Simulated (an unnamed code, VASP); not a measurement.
## Two plane-wave programs on ScGaSe

```
CELL_PARAMETERS angstrom
3.39373 0.00000 0.00000
0.00000 3.39373 0.00000
0.00000 0.00000 7.00589
ATOMIC_POSITIONS crystal
Sc 0.50000 0.50000 0.00000
Ga 0.00000 0.00000 0.00000
Se 0.50000 0.50000 0.50000
```

Alike in both runs: task single point; functional PBE; k mesh 6 × 6 × 4; occupations gaussian, width 0.1 eV; no spin polarisation.

|  | VASP | unnamed code |
| --- | --- | --- |
| version | VASP 6.6.1 | unnamed code |
| potentials or method | VASP PAW PBE potentials, release 64 (Sc_sv, Ga_d, Se) | scalar-relativistic, plane waves, PAW |
| plane-wave cutoff (eV) | 520 | 420 |
| valence electrons in the cell | 30 | 40 |

VASP gave:

```
gap on the k mesh at the Fermi level (eV)                     : none
pressure (GPa)                                                : 10.1
traceless stress, the component that is largest in VASP (GPa) : -21.09
```

**Question.** What did the unnamed code give for the same quantities?

**Answer.** gap on the k mesh at the Fermi level (eV): none; pressure (GPa): 10.0; traceless stress, the component that is largest in VASP (GPa): -20.94.

A gap of «none» marks a metal or a gap that the smearing closes. VASP's potentials hold 30 valence electrons a cell and the unnamed code's 40, so a difference there can come from the potentials and not from the codes.

Cost of the runs:

- unnamed code: 8 s of wall time on 1 thread of an Intel Xeon at 2.5 GHz (Skylake/Cascade Lake), started by `dft run input.yaml --threads 1 --pin off --max-ram 2560MiB --backend cpu --events-out ev --progress --plain --runs-dir out`.

Each time is that of a single run on a shared host, so it is rough. A time includes anything else that the run computed. The unnamed code was a development build.
